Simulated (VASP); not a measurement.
The system is Be3Te2Se.

```
Be Te Se
1.0
     0.00000    4.08907    4.30203
     3.74135    0.00000    4.30203
     3.74135    4.08907    0.00000
Be Te Se
3 2 1
Direct
  0.50000 0.50000 0.50000
  0.06902 0.43098 0.43098
  0.43098 0.06902 0.06902
  0.48361 0.48361 0.01639
  0.01639 0.01639 0.48361
  0.75000 0.75000 0.75000
```

The cell was generated, and may not be a known phase.

| Quantity | Value |
| --- | --- |
| Program | VASP 6.6.1 |
| Task | relaxation of cell and atoms |
| Functional | PBE |
| Potentials or basis | VASP PAW PBE potentials, release 64 (Be, Te, Se) |
| Cutoff | 600 eV |
| k mesh | 3 × 3 × 3 |
| Occupations | gaussian, width 0.15 eV |
| Spin | no spin polarisation |

At the start: pressure 10.7 GPa; volume 21.94 Å³/atom.

Q: How do energy, volume and symmetry change on relaxing?

A: Over 17 steps the energy falls by 996.6 meV/atom and the volume is 22.88 Å³/atom (+4.3 %); space group F222 (No. 22, to 0.1 Å) before and after.

Step by step:
```csv
step,energy change (eV),largest force (eV/Å),pressure (GPa),volume (Å³)
1,0.0000,7.8155,10.73,131.63
2,-4.1687,0.7373,-4.90,159.16
3,-4.2333,0.8033,-5.29,161.53
4,-4.2905,0.9226,-5.82,166.25
5,-5.5442,0.3359,-0.45,145.94
6,-5.5519,0.3558,0.30,144.34
7,-5.7032,0.4820,-0.29,142.62
8,-5.7293,0.7714,-0.41,141.58
9,-5.8488,0.6176,-0.85,139.19
10,-5.8699,0.5351,-0.99,137.69
11,-5.9224,0.0884,1.00,133.34
12,-5.9226,0.0951,1.15,133.04
13,-5.9592,0.0455,0.87,134.35
14,-5.9702,0.2559,0.52,136.14
15,-5.9724,0.1955,0.61,135.65
16,-5.9748,0.1114,-0.88,138.63
17,-5.9799,0.0389,-0.22,137.27
```

Final structure:
```xyz
6
Lattice="0.0000 3.2927 6.5342 3.1902 0.0000 6.5342 3.1902 3.2927 0.0000" Properties=species:S:1:pos:R:3 pbc="T T T"
Be    3.1902    3.2927    6.5342
Be    2.7481    1.6463    3.2671
Be    0.4421    1.6463    3.2671
Te    1.5951    1.6463    5.3978
Te    1.5951    1.6463    1.1364
Se    4.7852    4.9390    9.8013
```

Caveat: the k points lie up to 0.48 Å⁻¹ apart in the final cell; a cell axis changed by over 15 % at a fixed basis, so the end point is rough; the relaxation stopped at a loose force limit of 0.08 eV/Å, so its end isn't a converged minimum.

The PBE cell relaxation behind this (6 atoms in its input) took 7.8 min of wall time on one MPI rank of Intel Xeon 8481C. The command was `mpirun -np 1 vasp_std > vasp.out`. The host was shared with other jobs, which can slow a run.
